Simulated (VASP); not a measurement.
A run of VASP 6.6.1 is set up as follows.

The input INCAR:

```
SYSTEM = FeO
PREC = Accurate
ENCUT = 600
EDIFF = 1E-6
ISMEAR = 0
SIGMA = 0.03
LREAL = .FALSE.
LASPH = .TRUE.
NELM = 200
ALGO = Normal
ISIF = 2
LWAVE = .FALSE.
LCHARG = .FALSE.
ISPIN = 2
MAGMOM = 4 0
LORBIT = 11
LMAXMIX = 4
LDAU = .TRUE.
LDAUTYPE = 2
LDAUL = 2 -1
LDAUU = 6.2 0
LDAUJ = 0 0
LDAUPRINT = 1
GGA = PE
NBANDS = 18
GGA_COMPAT = .FALSE.
```

KPOINTS

```
regular mesh
0
G
  9 9 9
  0 0 0
```

File POSCAR:

```
FeO
1.0
    1.5176813800      0.8762337500      2.5157933600
   -1.5176813800      0.8762337500      2.5157933600
    0.0000000000     -1.7524675000      2.5157933600
Fe O
1 1
Direct
    0.0000000000      0.0000000000      0.0000000000
    0.5000000000      0.5000000000      0.5000000000
```

Potentials or basis: VASP PAW PBE potentials, release 64 (Fe, O).

Launch:

```bash
$ cat potpaw_PBE.64/Fe/POTCAR potpaw_PBE.64/O/POTCAR > POTCAR
$ mpirun -np 1 vasp_std > vasp.out
```

(1) What does it give for the pressure?

(2) Predict the site moments.

(3) What does it give for the band gap on the k mesh?

(4) Estimate the net moment.

Results:

(1) -2.1 GPa.

(2) Fe +3.92; O +0.16 μB.

(3) zero (filled and empty bands overlap).

(4) 4.00 μB per cell.

Caveat: a cell with one magnetic atom can't hold antiferromagnetic order, which such compounds often take.

Timing: the PBE+U single point behind this (2 atoms in its input) took 86 s of wall time on one MPI rank of Intel Xeon (Emerald Rapids). The host was shared with other jobs.
